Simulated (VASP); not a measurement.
InSi11O23 (a cell with a defect): single point with r2SCANh

The system is InSi11O23 (a cell with a defect).

```
Si O In
1.0
    -2.51041    4.34816    5.50927
     5.02082    0.00000    5.50927
     5.02082    8.69631    0.00000
Si O In
11 23 1
Cartesian
  3.7530 2.1591 7.1962
  1.3312 6.2838 7.4607
  1.3746 2.1362 0.0564
  1.3751 2.4295 5.5257
  5.6356 4.0645 3.3586
  -0.1256 4.3187 3.5397
  6.3610 6.3465 7.1187
  3.8853 11.1195 7.3358
  3.8511 6.4733 -0.0087
  7.2471 8.7347 3.9258
  2.1885 8.6670 3.3150
  4.4432 3.3810 2.5912
  3.8906 3.2099 8.4260
  6.0591 3.5942 4.7962
  0.9467 3.6371 4.5392
  0.2151 1.7757 1.1090
  2.6206 5.5670 6.8095
  3.3654 7.7577 3.9358
  4.0024 5.4095 9.8780
  2.9135 2.7721 5.9414
  0.2682 6.7407 6.3223
  0.7457 5.0478 2.3860
  0.6836 5.4179 8.6229
  6.2364 7.9578 2.9020
  6.0941 7.6720 8.0937
  8.2560 7.7749 4.7554
  2.9215 6.0835 1.2821
  5.4122 11.1134 6.8234
  6.2899 9.6474 4.8621
  6.4588 9.5833 9.9493
  5.6172 6.5361 5.6926
  2.8330 11.1385 6.1121
  2.9279 9.5574 2.1763
  3.6885 9.7044 8.2107
  3.6483 6.6145 5.4731
```

```yaml
Program: VASP 6.6.1
Task: single point
Functional: r2SCANh
Potentials_or_basis: VASP PAW PBE potentials, release 64 (Si, O, In_d)
Cutoff: 580 eV
k_mesh: 1 × 1 × 1
Occupations: fermi-dirac, width 0.01 eV
Spin: no spin polarisation
Dipole_correction: no
Grid_for_exact_exchange_PRECFOCK: Fast
Charge: 1
Further_INCAR_settings: LREAL = Auto; ALGO = Normal; EDIFF = 1e-06; NBANDS = 120; NELECT = 194.0
Share_of_exact_exchange: 0.1
```

```
Largest force : 0.597 eV/Å
```

Forces in eV/Å, atoms in the order of the input:
```
Si  -0.036 -0.064 -0.010
Si   0.008 -0.057  0.062
Si  -0.010  0.072  0.022
Si   0.014  0.053  0.042
Si  -0.048  0.226  0.067
Si  -0.033 -0.020 -0.010
Si   0.039 -0.105 -0.145
Si   0.032 -0.007  0.104
Si   0.020  0.049  0.015
Si  -0.044  0.046  0.012
Si   0.134  0.039 -0.082
O    0.392 -0.218  0.122
O    0.351  0.018 -0.235
O   -0.103 -0.308 -0.434
O   -0.276 -0.208 -0.013
O   -0.068  0.310 -0.188
O   -0.262  0.536 -0.029
O   -0.511  0.060  0.109
O    0.300  0.045  0.133
O   -0.233 -0.365  0.297
O   -0.077 -0.299  0.137
O   -0.148  0.233  0.130
O   -0.136  0.006 -0.180
O    0.488 -0.177 -0.046
O    0.419 -0.136 -0.064
O   -0.184 -0.160 -0.029
O   -0.230  0.267 -0.308
O   -0.179  0.029 -0.282
O    0.395  0.246 -0.060
O    0.230  0.091 -0.044
O   -0.069 -0.071  0.523
O   -0.114 -0.134  0.242
O   -0.003  0.186  0.204
O   -0.212 -0.165  0.006
In   0.157 -0.019 -0.068
```

Levels at points of the mesh, in eV from the Fermi level:
```csv
k point,band 94,band 95,band 96,band 97,band 98,band 99,band 100,band 101
"(0.00, 0.00, 0.00)",-0.72,-0.64,-0.58,-0.31,4.31,5.52,6.36,7.58
```

Run time: 21 min on 1 thread of Intel Xeon 8259CL (shared host), peak memory 0.75 GiB.

Caveat: the k points lie up to 0.92 Å⁻¹ apart; the cell carries a net charge on a neutralising background, which shifts energy and pressure; the cell is charged against a uniform background, so pressure and absolute levels hang on convention; the PAW data sets were made with another functional, which shifts forces and pressure a little; spin-orbit coupling is left out, which moves the levels of the heavy elements.
